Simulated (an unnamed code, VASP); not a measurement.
# GaN: VASP beside the unnamed code

```xyz
4
Lattice="3.1179 0.0156 0.0299 -1.5454 2.7244 -0.0130 0.0487 0.0037 5.1360" Properties=species:S:1:pos:R:3 pbc="T T T"
Ga    0.0516    1.8270    5.1359
Ga    1.5853    0.9179    2.5821
N     0.0262    1.8297    1.9288
N     1.6158    0.9156    4.5110
```

Change from the starting cell: all atoms moved at random, sigma 0.15 Å a component, cell strained at random, sigma 0.01; relaxed back.

Alike in both runs: functional LDA; k mesh 12 × 12 × 4; occupations gaussian, width 0.05 eV; no spin polarisation.

The unnamed code relaxed the structure, and its values are those at the end. VASP's run is a single point on that final structure, the one shown.

|  | VASP | unnamed code |
| --- | --- | --- |
| version | VASP 6.6.1 | unnamed code |
| potentials or method | VASP PAW LDA potentials, release 64 (Ga_d, N), cutoff 520 eV | scalar-relativistic, plane waves, PAW |
| valence electrons in the cell | 36 | 36 |

```tsv
	VASP	unnamed code	unnamed code less VASP
gap on the k mesh at the Fermi level (eV)	2.13	2.11	-0.016
least direct gap on the mesh (eV)	2.13	2.11	-0.016
pressure (GPa)	3.3	2.1	-1.16
```

LDA's correlation is that of Perdew and Zunger in VASP and of Perdew and Wang (1992) in the unnamed code. The unnamed code's warnings: stress scf threshold loose.

Run times:

|  | VASP | unnamed code |
| --- | --- | --- |
| wall time | not given | 79 s |
| run on | 1 core | 2 threads |
| processor | Intel Xeon Platinum 8259CL (Skylake/Cascade Lake) | Arm Neoverse V1 |
| launch command | `mpirun -np 1 vasp_std > vasp.out` | `dft run input.yaml --threads 2 --pin off --max-ram 5120MiB --backend cpu --events-out ev --progress --plain --runs-dir out` |

Each time is that of a single run on a host shared with other jobs, which can slow it. The unnamed code's time covers its whole relaxation, of 6 steps. The unnamed code was a development build.
